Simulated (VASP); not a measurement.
A run of VASP 6.6.1 is set up as follows.

The input INCAR:

```
ALGO = Normal
EDIFF = 1E-7
EDIFFG = -0.01
ENCUT = 600
GGA = PE
GGA_COMPAT = F
IBRION = 2
ISIF = 4
ISMEAR = 0
LASPH = T
LCHARG = F
LREAL = F
LWAVE = F
NELM = 120
NELMIN = 4
NSW = 50
PREC = Accurate
SIGMA = 0.1
```

Contents of KPOINTS:

```
k-points
0
Gamma
  12 12 6
```

The input POSCAR:

```
Zn3O
1.0
    3.0256591719      0.0000000000      0.0000000000
   -1.5128295859      2.6202977060      0.0000000000
    0.0000000000      0.0000000000      6.7868001301
Zn O
3 1
Direct
    0.0000000000      0.0000000000      0.0653820894
    0.3333333333      0.6666666667      0.6490219769
    0.6666666667      0.3333333333      0.3680336303
    0.3333333333      0.6666666667      0.9275623032
```

Potentials or basis: VASP PAW PBE potentials, release 64 (Zn, O).

Command:

```bash
$ cat potpaw_PBE.64/Zn/POTCAR potpaw_PBE.64/O/POTCAR > POTCAR
$ mpirun -np 1 vasp_std > vasp.out
```

Q: Predict the band gap on the k mesh.

A: Zero (bands 21 and 22 overlap by 0.45 eV).

The path:
```csv
step,energy change (eV),largest force (eV/Å),pressure (GPa),volume (Å³)
1,0.0000,0.2802,6.13,53.81
2,-0.0050,0.1275,5.42,53.81
3,-0.0050,0.1323,5.40,53.81
4,-0.0058,0.0194,5.24,53.81
5,-0.0058,0.0221,5.24,53.81
6,-0.0059,0.0103,5.25,53.81
7,-0.0059,0.0037,5.25,53.81
```

Caveat: semilocal functionals underestimate gaps, and a narrow one can read as zero.

Run time: the PBE cell relaxation behind this (4 atoms in its input) needed 14 min of wall time on one MPI rank of virtual AMD Turin. The host was shared, so the time is rough.
